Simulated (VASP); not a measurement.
Write the native input for VASP 6.6.1 that does the following.

| Quantity | Value |
| --- | --- |
| Task | single point |
| Functional | PBEsol |
| Potentials or basis | VASP PAW PBE potentials, release 64 (P, Al) |
| Cutoff | 520 eV |
| k mesh | 6 × 5 × 3 |
| Occupations | gaussian, width 0.05 eV |
| Spin | no spin polarisation |
| Dipole correction | yes |
| Further INCAR settings | LREAL = Auto; ALGO = Fast; EDIFF = 1e-07; NBANDS = 56 |

The structure of AlP lies in POSCAR:

```
AlP
1.0
    5.4703454814      0.0000000000      0.0000000000
   -2.7351727407      6.1160321784      0.0000000000
    0.0000000000      0.0000000000     26.6204611390
P Al
10 10
Direct
    0.1000000000      0.7000000000      0.2817381698
    0.8000000000      0.1000000000      0.3276880288
    0.5000000000      0.5000000000      0.3736378878
    0.2000000000      0.9000000000      0.4195877468
    0.9000000000      0.3000000000      0.4655376058
    0.6000000000      0.7000000000      0.5114874647
    0.3000000000      0.1000000000      0.5574373237
    0.0000000000      0.5000000000      0.6033871827
    0.7000000000      0.9000000000      0.6493370417
    0.4000000000      0.3000000000      0.6952869007
    0.7000000000      0.4000000000      0.3047130993
    0.4000000000      0.8000000000      0.3506629583
    0.1000000000      0.2000000000      0.3966128173
    0.8000000000      0.6000000000      0.4425626763
    0.5000000000      0.0000000000      0.4885125353
    0.2000000000      0.4000000000      0.5344623942
    0.9000000000      0.8000000000      0.5804122532
    0.6000000000      0.2000000000      0.6263621122
    0.3000000000      0.6000000000      0.6723119712
    0.0000000000      0.0000000000      0.7182618302
```

One way to write it, as run:

INCAR

```
PREC = Accurate
ENCUT = 520
EDIFF = 1E-7
ISMEAR = 0
SIGMA = 0.05
LREAL = Auto
LASPH = True
NELM = 60
ALGO = Fast
ISIF = 2
LWAVE = False
LCHARG = False
LDIPOL = True
IDIPOL = 3
DIPOL = 0.5 0.5 0.500
GGA = PS
NBANDS = 56
```

KPOINTS

```
regular mesh
0
Gamma
  6 5 3
```

Potentials or basis: VASP PAW PBE potentials, release 64 (P, Al).

The run is started by

```bash
$ cat potpaw_PBE.64/P/POTCAR potpaw_PBE.64/Al/POTCAR > POTCAR
$ mpirun -np 1 vasp_std > vasp.out
```

It gave:

```
Largest force          : 1.969 eV/Å
Band gap on the k mesh : zero (bands 40 and 41 overlap by 0.05 eV)
```

Caveat: the PAW data sets were made with another functional, which shifts forces and pressure a little.

It took 2.7 h on 1 thread of Oxide Virtual Turin-like Processor, with other jobs on the host, peak memory 1.7 GiB.
